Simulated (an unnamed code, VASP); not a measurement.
NaTi: VASP beside the unnamed code

```
CELL_PARAMETERS angstrom
1.43736 0.82986 5.98207
-1.43736 0.82986 5.98207
0.00000 -1.65972 5.98207
ATOMIC_POSITIONS crystal
Na 0.00000 0.00000 0.00000
Ti 0.50000 0.50000 0.50000
```

Alike in both runs: functional PBE; k mesh 24 × 24 × 24; occupations gaussian, width 0.1 eV; no spin polarisation.

The unnamed code relaxed the structure, and its values are those at the end. VASP's run is a single point on that final structure, the one shown.

|  | VASP | unnamed code |
| --- | --- | --- |
| version | VASP 6.6.1 | unnamed code |
| potentials or method | VASP PAW PBE potentials, release 64 (Na_pv, Ti_sv) | scalar-relativistic, plane waves, PAW |
| plane-wave cutoff (eV) | 520 | 420 |
| valence electrons in the cell | 19 | 21 |

```tsv
	VASP	unnamed code	unnamed code less VASP
gap on the k mesh at the Fermi level (eV)	none	none	-
pressure (GPa)	0.0	0.0	+0.04
```

A gap of «none» marks a metal or a gap that the smearing closes. VASP's potentials hold 19 valence electrons a cell and the unnamed code's 21, so a difference there can come from the potentials and not from the codes.

How long it took:

- unnamed code: 214 s of wall time on 1 thread of an Intel Xeon Platinum 8259CL (Skylake/Cascade Lake), started by `dft run input.yaml --threads 1 --pin off --max-ram 2560MiB --backend cpu --events-out ev --progress --plain --runs-dir out`.

Each run was timed once on a shared host, so it is rough. The unnamed code's time covers its whole relaxation, of 4 steps. The unnamed code was a development build. These times show the scale of the cost.
